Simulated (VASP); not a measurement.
Here is a VASP 6.6.1 calculation.

The input INCAR:

```
SYSTEM = Li4SiC2
ALGO = Normal
EDIFF = 1E-7
EDIFFG = -0.04
ENCUT = 1300
GGA = PE
GGA_COMPAT = .FALSE.
IBRION = 2
ISIF = 3
ISMEAR = 0
LASPH = .TRUE.
LCHARG = .FALSE.
LREAL = .FALSE.
LWAVE = .FALSE.
NELM = 120
NELMIN = 4
NSW = 90
PREC = Accurate
SIGMA = 0.1
```

Contents of KPOINTS:

```
k-points
0
G
  4 4 4
  0 0 0
```

The input POSCAR:

```
Li4SiC2
1.0
   -2.8607621600      2.8607621600      2.4970851800
    2.8607621600     -2.8607621600      2.4970851800
    2.8607621600      2.8607621600     -2.4970851800
Li Si C
4 1 2
Direct
    0.2738148700      0.5000000000      0.7738148700
    0.5000000000      0.2738148700      0.7738148700
    0.5000000000      0.7261851300      0.2261851300
    0.7261851300      0.5000000000      0.2261851300
    0.0000000000      0.0000000000      0.0000000000
    0.7500000000      0.2500000000      0.5000000000
    0.2500000000      0.7500000000      0.5000000000
```

Potentials or basis: VASP PAW PBE potentials, release 64 (Li_sv, Si, C_h).

The run is started by

```bash
$ cat potpaw_PBE.64/Li_sv/POTCAR potpaw_PBE.64/Si/POTCAR potpaw_PBE.64/C_h/POTCAR > POTCAR
$ mpirun -np 1 vasp_std > vasp.out
```

(1) Predict the band gap on the k mesh.

(2) Estimate the relaxed cell.

Results:

(1) zero (bands 12 and 13 overlap by 2.21 eV).

(2) a = 6.306 Å, b = 6.306 Å, c = 6.306 Å, α = 92.54°, β = 92.54°, γ = 155.72°.

Caveat: the k points lie up to 0.62 Å⁻¹ apart in the final cell, too coarse for converged energies and pressures of a metal.

The PBE cell relaxation behind this (7 atoms in its input) needed 49 min of wall time on one MPI rank of AMD EPYC 7R13 (Zen 3). The host was shared with other jobs.
